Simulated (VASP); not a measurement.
# Ga (P6_3/mmc) in VASP: single point with PBEsol

Aim: the single point of Ga with PBEsol.

All numbers are computed with VASP 6.6.1; they aren't measurements. Logs are shortened: lines on timing, memory, paths and dates and some standing lists are left out, and cuts for length are marked.

## Step 1: The cell of the first run

The structure is hexagonal, space group P6_3/mmc (No. 194). The conventional cell has a = 2.593 Å, b = 2.593 Å, c = 4.895 Å, α = 90.00°, β = 90.00°, γ = 120.00°. Ga (site symmetry -6m2) has 12 Ga at 2.59 to 2.87 Å within 3.4 Å.

This isn't the form of Ga at room conditions, which is orthorhombic.

## Step 2: Single point, PBEsol

INCAR reads:

```
SYSTEM = Ga
PREC = Accurate
ENCUT = 500
EDIFF = 1E-6
ISMEAR = 0
SIGMA = 0.1
LREAL = .False.
LASPH = .True.
NELM = 120
ALGO = Normal
ISIF = 2
LWAVE = .False.
LCHARG = .False.
GGA = PS
NBANDS = 20
GGA_COMPAT = .False.
```

KPOINTS reads:

```
Automatic mesh
0
Gamma
  6 6 4
  0 0 0
```

POSCAR reads:

```
Ga
1.0
    2.5927030149      0.0000000000      0.0000000000
   -1.2963515075      2.2453466754      0.0000000000
    0.0000000000      0.0000000000      4.8947194386
Ga
2
Direct
    0.3333333333      0.6666666667      0.2500000000
    0.6666666667      0.3333333333      0.7500000000
```

Potentials or basis: VASP PAW PBE potentials, release 64 (Ga_d).

Launch:

```sh
$ cat potpaw_PBE.64/Ga_d/POTCAR > POTCAR
$ mpirun -np 1 vasp_std > vasp.out
```

OUTCAR:

```text
SYSTEM = Ga
   PREC = Accurate
   ENCUT = 500
   EDIFF = 1E-6
   ISMEAR = 0
   LREAL = .False.
   LASPH = .True.
   NELM = 120
   ISIF = 2
   GGA = PS

 ion  position               nearest neighbor table
   1  0.333  0.667  0.250-   2 2.87   2 2.87   2 2.87   2 2.87   2 2.87   2 2.87
   2  0.667  0.333  0.750-   1 2.87   1 2.87   1 2.87   1 2.87   1 2.87   1 2.87

  LATTYP: Found a hexagonal cell.
 ALAT       =     2.5927030149
 C/A-ratio  =     1.8878828043

  Lattice vectors:

 A1 = (   2.5927030149,   0.0000000000,   0.0000000000)
 A2 = (  -1.2963515075,   2.2453466754,   0.0000000000)
 A3 = (   0.0000000000,   0.0000000000,   4.8947194386)

Analysis of symmetry for initial positions (statically):
=====================================================================
 Subroutine PRICEL returns:
 Original cell was already a primitive cell.

 Routine SETGRP: Setting up the symmetry group for a
 hexagonal supercell.

 Subroutine GETGRP returns: Found 24 space group operations
 (whereof 12 operations were pure point group operations)
 out of a pool of 24 trial point group operations.

The static configuration has the point symmetry D_3d.
 The point group associated with its full space group is D_6h.

Analysis of symmetry for dynamics (positions and initial velocities):
=====================================================================
 Subroutine PRICEL returns:
 Original cell was already a primitive cell.

 Routine SETGRP: Setting up the symmetry group for a
 hexagonal supercell.

 Subroutine GETGRP returns: Found 24 space group operations
 (whereof 12 operations were pure point group operations)
 out of a pool of 24 trial point group operations.

The dynamic configuration has the point symmetry D_3d.
 The point group associated with its full space group is D_6h.

 Subroutine INISYM returns: Found 24 space group operations
 (whereof 12 operations are pure point group operations),
 and found     1 'primitive' translations

----------------------------------------------------------------------------------------

                                     Primitive cell

  volume of cell :      28.4947

  direct lattice vectors                    reciprocal lattice vectors
     2.592703015  0.000000000  0.000000000     0.385697858  0.222682762  0.000000000
    -1.296351508  2.245346675  0.000000000     0.000000000  0.445365525  0.000000000
     0.000000000  0.000000000  4.894719439     0.000000000  0.000000000  0.204301802
[... 77 lines left out ...]
   LASPH  =      T    aspherical Exc in radial PAW
   ENCUT  =  500.0 eV  36.75 Ry    6.06 a.u.   4.73  4.73  8.92*2*pi/ulx,y,z
   NELM   =    120;   NELMIN=  2; NELMDL= -5     # of ELM steps
   EDIFF  = 0.1E-05   stopping-criterion for ELM
   LREAL  =      F    real-space projection
   EDIFFG = 0.1E-04   stopping-criterion for IOM
   NSW    =      0    number of steps for IOM
   IBRION =     -1    ionic relax: 0-MD 1-quasi-New 2-CG
   NFREE  =      0    steps in history (QN), initial steepest desc. (CG)
   ISIF   =      2    stress and relaxation
   ISYM   =      2    0-nonsym 1-usesym 2-fastsym
   POTIM  = 0.5000    time-step for ionic-motion
   TEBEG  =    0.0;   TEEND  =   0.0 temperature during run
   PSTRESS=    0.0 pullay stress
   NELECT =      26.0000    total number of electrons
   NUPDOWN=      -1.0000    fix difference up-down
   EMIN   =  10.00;   EMAX   =-10.00  energy-range for DOS
   EFERMI =   0.00;   METHOD = LEGACY
   ISMEAR =     0;   SIGMA  =   0.10  broadening in eV -4-tet -1-fermi 0-gaus
   EFERMI_NEDOS =   21; number of points for ismear=-14 and -15
   IALGO  =     38    algorithm
   IMIX   =      4    mixing-type and parameters
     AMIX     =   0.40;   BMIX     =  1.00
     AMIX_MAG =   1.60;   BMIX_MAG =  1.00
  volume/ion in A,a.u.               =      14.25        96.15
  Fermi-wavevector in a.u.,A,eV,Ry     =   1.587857  3.000614 34.304215  2.521289
  Thomas-Fermi vector in A             =   2.686950
   LORBIT       =      0    0 simple, 1 ext, 2 COOP (PROOUT), +10 PAW based schemes
   GGA     = PS    functional components
   LHFCALC =     F    Hartree Fock is set to
   AEXX    =    0.0000 exact exchange contribution
   IVDW    =     0    specifies the selected vdW correction
   LEPSILON=     F    determine dielectric tensor
   LRPA    =     F    only Hartree local field effects (RPA)
 non-spin polarized calculation
 Gauss-broadening in eV      SIGMA  =   0.10
  energy-cutoff  :      500.00
  volume of cell :       28.49
 maximum number of plane-waves:       738
 NGX is ok and might be reduce to    20
   NGX =  9   NGY =  9   NGZ = 17

 number of electron      26.0000015 magnetization

 Free energy of the ion-electron system (eV)
  ---------------------------------------------------
  ext. energy  EPLUGINS =         0.00000000
  ---------------------------------------------------
  free energy    TOTEN  =        -6.20116209 eV

  energy without entropy =       -6.19686485  energy(sigma->0) =       -6.19901347

 E-fermi :   8.4824     XC(G=0): -12.6287

 val. band max:        7.9508044179   @ k =   0.1667   0.1667   0.2500
 cond. band min:       8.5128780033   @ k =   0.3333   0.1667   0.0000
 fundamental gap:      0.5620735854
 Fermi energy:         8.4823589771

 k-point     1 :       0.0000    0.0000    0.0000
  band No.  band energies     occupation
      1      -7.2027      2.00000
      2      -7.0717      2.00000
      3      -6.8841      2.00000
      4      -6.8841      2.00000
      5      -6.8582      2.00000
      6      -6.8582      2.00000
[... 472 lines left out ...]
     19      20.8361      0.00000
     20      20.8361      0.00000

------------------------ aborting loop because EDIFF is reached ----------------------------------------

  FORCE on cell =-STRESS in cart. coord.  units (eV):
  Direction    XX          YY          ZZ          XY          YZ          ZX
  --------------------------------------------------------------------------------------
  -------------------------------------------------------------------------------------
  Total        5.3232612      5.3232612      2.3251683     -0.0000000     -0.0000000      0.0000000
  in kB      299.3121726    299.3121726    130.7377442     -0.0000000     -0.0000000      0.0000000
  external PRESSURE =     243.1206965 kB  Pullay stress =       0.0000000 kB

 VOLUME and BASIS-vectors are now :
 -----------------------------------------------------------------------------
  energy-cutoff  :      500.00
  volume of cell :       28.49
      direct lattice vectors                 reciprocal lattice vectors
     2.592703015  0.000000000  0.000000000     0.385697858  0.222682762  0.000000000
    -1.296351508  2.245346675  0.000000000     0.000000000  0.445365525  0.000000000
     0.000000000  0.000000000  4.894719439     0.000000000  0.000000000  0.204301802

 POSITION                                       TOTAL-FORCE (eV/Angst)
 -----------------------------------------------------------------------------------
     -0.00000      1.49690      1.22368         0.000000      0.000000      0.000000
      1.29635      0.74845      3.67104        -0.000000      0.000000      0.000000
 -----------------------------------------------------------------------------------
    total drift:                                0.000000     -0.000000      0.000000

  FREE ENERGIE OF THE ION-ELECTRON SYSTEM (eV)
  ---------------------------------------------------
  free  energy   TOTEN  =        -6.2011620914 eV

  energy  without entropy=       -6.1968648534  energy(sigma->0) =       -6.19901347
```

Run time: 11 s. Hardware: 1 thread of Intel Xeon 8481C, shared host; peak memory 0.14 GiB.

What came out:

```yaml
Free_energy: -6.2012 eV
Pressure: 24.3 GPa
Band_gap_on_the_k_mesh: zero (bands 13 and 14 overlap by 7.11 eV)
```

Stress tensor (GPa, compression positive):
```
29.93  0.00  0.00
 0.00 29.93  0.00
 0.00  0.00 13.07
```

Levels at points of the mesh, in eV from the Fermi level:
```csv
k point,band 11,band 12,band 13,band 14,band 15,band 16
"(0.00, 0.00, 0.00)",-13.60,-7.37,-6.29,10.53,14.35,15.08
"(0.50, 0.00, 0.00)",-5.75,-5.61,-0.63,0.44,0.87,3.00
"(0.00, 0.00, 0.50)",-11.91,-11.91,1.32,1.32,16.31,16.31
"(0.50, 0.00, 0.50)",-4.64,-4.64,-3.45,-3.45,7.27,7.27
```

Caveat: the k points lie up to 0.47 Å⁻¹ apart, too coarse for converged energies and pressures of a metal; the PAW data sets were made with another functional, which shifts forces and pressure a little.

The gap in the log of VASP goes by the Fermi energy; the results here count the filled bands.